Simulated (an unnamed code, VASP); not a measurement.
# Ti: VASP beside the unnamed code

POSCAR

```
Ti
1.0
   -1.6410000000      1.6410000000      1.6410000000
    1.6410000000     -1.6410000000      1.6410000000
    3.2820000000      3.2820000000      0.0000000000
Ti
2
Direct
    0.0000000000      0.0000000000     -0.0215449964
    0.5000000000      0.5000000000      0.5215449964
```

INCAR.step1

```
ALGO = Normal ; EDIFF = 1E-4
ENCUT = 520 ; GGA = PE
ISMEAR = 0 ; LASPH = True
LCHARG = False ; LREAL = False
LWAVE = True ; NBANDS = 19
NELM = 60 ; PREC = Accurate
SIGMA = 0.15
```

Contents of INCAR.step2:

```
ALGO = Normal ; EDIFF = 1E-7
ENCUT = 520 ; ISIF = 2
ISMEAR = 0 ; ISTART = 1
LASPH = True ; LCHARG = False
LMIXTAU = True ; LREAL = False
LWAVE = False ; METAGGA = R2SCAN
NBANDS = 19 ; NELM = 60
PREC = Accurate ; SIGMA = 0.15
```

Contents of KPOINTS:

```
k-points
0
Gamma
  18 18 10
```

Input for the unnamed code:

```yaml
crystal:
  lattice:
    - [-1.641, 1.641, 1.641]
    - [1.641, -1.641, 1.641]
    - [3.282, 3.282, 0.0]
  atoms:
    - { symbol: Ti, position: [0.0, 0.0, -0.0215449964] }
    - { symbol: Ti, position: [0.5, 0.5, 0.5215449964] }
basis:
  ecutwfc: 500
kpoints:
  mp_grid: { grid: [18, 18, 10] }
hamiltonian:
  xc: r2scan
scf:
  occupations: { method: gaussian, width: 0.15 }
output:
  forces: true
  stress: true
  eigenvalues: true
```

Change from the starting cell: mode 5 (139.9 1/cm) frozen in, largest displacement -0.100 Å.

Alike in both runs: task single point; functional r2SCAN; k mesh 18 × 18 × 10; occupations gaussian, width 0.15 eV; no spin polarisation.

```csv
,VASP,unnamed code
version,VASP 6.6.1,unnamed code
potentials or method,"VASP PAW PBE potentials, release 64 (Ti_sv)","scalar-relativistic, plane waves, PAW"
plane-wave cutoff (eV),520,500
valence electrons in the cell,24,24
```

|  | VASP | unnamed code | unnamed code less VASP |
| --- | --- | --- | --- |
| gap on the k mesh at the Fermi level (eV) | none | none | - |
| pressure (GPa) | -1.4 | -1.8 | -0.44 |
| traceless stress, the component that is largest in VASP (GPa) | 1.95 | 1.91 | -0.032 |
| rms of the force components (eV/Å) | 0.244 | 0.227 | -0.0166 |

VASP's potentials were made for PBE, not for r2SCAN. Atom by atom the forces differ by 0.017 eV/Å (rms over components). A gap of «none» marks a metal or a gap that the smearing closes.

How long it took:

|  | VASP | unnamed code |
| --- | --- | --- |
| wall time | not given | 19 s |
| run on | 1 core | 2 threads |
| processor | virtual AMD Turin | Arm Neoverse V1 |
| launch command | `mpirun -np 1 vasp_std > vasp.out` | `dft run input.yaml --threads 2 --pin off --max-ram 5120MiB --backend cpu --events-out ev --progress --plain --runs-dir out` |

Each run was timed once on a shared host, so it is rough. A time includes anything else that the run computed. The unnamed code was a development build. These times show the scale of the cost.
